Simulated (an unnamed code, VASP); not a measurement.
**One calculation of Bi2S3, two programs**

```
Bi S
1.0
    11.34500    0.00000    0.00000
     0.00000    3.99400    0.00000
     0.00000    0.00000   11.19300
Bi S
8 12
Direct
  0.48665 0.25000 0.32507
  0.01335 0.75000 0.82507
  0.98665 0.25000 0.17493
  0.51335 0.75000 0.67493
  0.33875 0.75000 0.03200
  0.16125 0.25000 0.53200
  0.83875 0.75000 0.46800
  0.66125 0.25000 0.96800
  0.28446 0.25000 0.19216
  0.21554 0.75000 0.69216
  0.78446 0.25000 0.30784
  0.71554 0.75000 0.80784
  0.54977 0.75000 0.12916
  0.95023 0.25000 0.62916
  0.04977 0.75000 0.37084
  0.45023 0.25000 0.87084
  0.37796 0.75000 0.44378
  0.12204 0.25000 0.94378
  0.87796 0.75000 0.05622
  0.63526 0.25000 0.55622
```

Alike in both runs: task electric field gradients; functional PBE; k mesh 3 × 7 × 3; occupations fermi-dirac, width 0.02 eV; no spin polarisation.

|  | VASP | unnamed code |
| --- | --- | --- |
| version | VASP 6.6.1 | unnamed code |
| potentials or method | VASP PAW PBE potentials, release 64 (Bi_d, S) | plane-wave PAW, scalar-relativistic |
| plane-wave cutoff (eV) | 520 | 420 |
| valence electrons in the cell | 192 | 192 |

```tsv
	VASP	unnamed code	unnamed code less VASP
gap on the k mesh at the Fermi level (eV)	1.36	1.35	-0.004
pressure (GPa)	0.8	0.8	+0.09
traceless stress, the component that is largest in VASP (GPa)	-0.32	-0.31	+0.006
rms of the force components (eV/Å)	0.121	0.121	+0.0005
size of Vzz on the site where it differs most (V/Å²)	86.1	92.9	+6.77
```

Atom by atom the forces differ by 0.002 eV/Å (rms over components). One of these differences is far larger than is usual between the two programs; its cause wasn't traced.

Spin-orbit coupling is off throughout.

Run times:

|  | VASP | unnamed code |
| --- | --- | --- |
| wall time | not given | 153 s |
| run on | 4 cores (one MPI rank each) | 2 threads |
| processor | Intel Xeon Platinum 8259CL (Skylake/Cascade Lake) | Intel Xeon at 2.5 GHz (Skylake/Cascade Lake) |
| launch command | `mpirun -np 4 vasp_std > vasp.out` | `dft run input.yaml --threads 2 --pin off --max-ram 5120MiB --backend cpu --events-out ev --progress --plain --runs-dir out` |

Each run was timed once on a host shared with other jobs, which can slow it. A run may also have computed things that aren't shown. The unnamed code was a development build. These times show the scale of the cost.
